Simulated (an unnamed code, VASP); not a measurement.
## Hf2ClO4: VASP beside the unnamed code

```
CELL_PARAMETERS angstrom
3.58745 0.00000 0.00000
-1.79372 3.10682 0.00000
0.00000 0.00000 21.46123
ATOMIC_POSITIONS crystal
O 0.00000 0.00000 0.18638
O 0.33333 0.66667 0.25463
O 0.66667 0.33333 0.31822
O 0.00000 0.00000 0.38960
Hf 0.66667 0.33333 0.22050
Hf 0.33333 0.66667 0.35277
Cl 0.33333 0.66667 0.52006
```

Alike in both runs: task single point; functional PBE; dispersion D3(BJ); k mesh 9 × 9 × 1; occupations gaussian, width 0.05 eV; collinear spin.

|  | VASP | unnamed code |
| --- | --- | --- |
| version | VASP 6.6.1 | unnamed code |
| potentials or method | VASP PAW PBE potentials, release 64 (O, Hf_pv, Cl) | scalar-relativistic, plane waves, PAW |
| plane-wave cutoff (eV) | 520 | 420 |
| valence electrons in the cell | 51 | 83 |

|  | VASP | unnamed code | unnamed code less VASP |
| --- | --- | --- | --- |
| gap on the k mesh at the Fermi level (eV) | none | none | - |
| rms of the force components (eV/Å) | 0.259 | 0.269 | +0.0101 |
| net moment per atom (μB) | 0.14 | 0.14 | 0.000 |
| size of the moment on the site where the two differ most (μB) | 0.70 | 0.88 | +0.183 |

Site moments also hang on the region over which each program counts them. A gap of «none» marks a metal or a gap that the smearing closes. VASP's potentials hold 51 valence electrons a cell and the unnamed code's 83, so a difference there can come from the potentials and not from the codes. The unnamed code's warnings: stability check not made.

Spin-orbit coupling is off throughout.

Run times:

- unnamed code: 45 s of wall time on 1 thread of an Arm Neoverse V2, started by `dft run input.yaml --threads 1 --pin off --max-ram 3072MiB --backend cpu --events-out ev --progress --plain --runs-dir out`.

Each time is that of a single run on a host shared with other jobs, which can slow it. A time includes anything else that the run computed. The unnamed code was a development build.
